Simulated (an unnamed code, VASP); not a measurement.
CdSb3O in VASP and in the unnamed code

```
Cd Sb O
1.0
     4.29557    0.00000    0.00000
     0.00000    4.29557    0.00000
     0.00000    0.00000    6.95071
Cd Sb O
1 3 1
Direct
  0.50000 0.50000 0.00000
  0.00000 0.00000 0.50000
  0.50000 0.50000 0.27045
  0.50000 0.50000 0.72955
  0.50000 0.50000 0.50000
```

Alike in both runs: task single point; functional PBE; k mesh 4 × 4 × 4; occupations gaussian, width 0.1 eV; no spin polarisation.

|  | VASP | unnamed code |
| --- | --- | --- |
| version | VASP 6.6.1 | unnamed code |
| potentials or method | VASP PAW PBE potentials, release 64 (Cd_sv_GW, Sb_d_GW, O) | scalar-relativistic, plane waves, PAW |
| plane-wave cutoff (eV) | 700 | 420 |
| valence electrons in the cell | 71 | 71 |

|  | VASP | unnamed code | unnamed code less VASP |
| --- | --- | --- | --- |
| gap on the k mesh at the Fermi level (eV) | none | none | - |
| rms of the force components (eV/Å) | 4.330 | 4.279 | -0.0509 |

Atom by atom the forces differ by 0.051 eV/Å (rms over components). A gap of «none» marks a metal or a gap that the smearing closes.

The k mesh is coarse, so the values compare programs but aren't converged. Neither program's run includes spin-orbit coupling.

Cost of the runs:

- unnamed code: 3.2 s of wall time on 1 thread of an Intel Xeon 6975P-C (Granite Rapids), started by `dft run input.yaml --threads 1 --pin off --max-ram 2560MiB --backend cpu --events-out ev --progress --plain --runs-dir out`.

Each run was timed once on a shared host, so it is rough. A run may also have computed things that aren't shown. The unnamed code was a development build. These times show the scale of the cost.
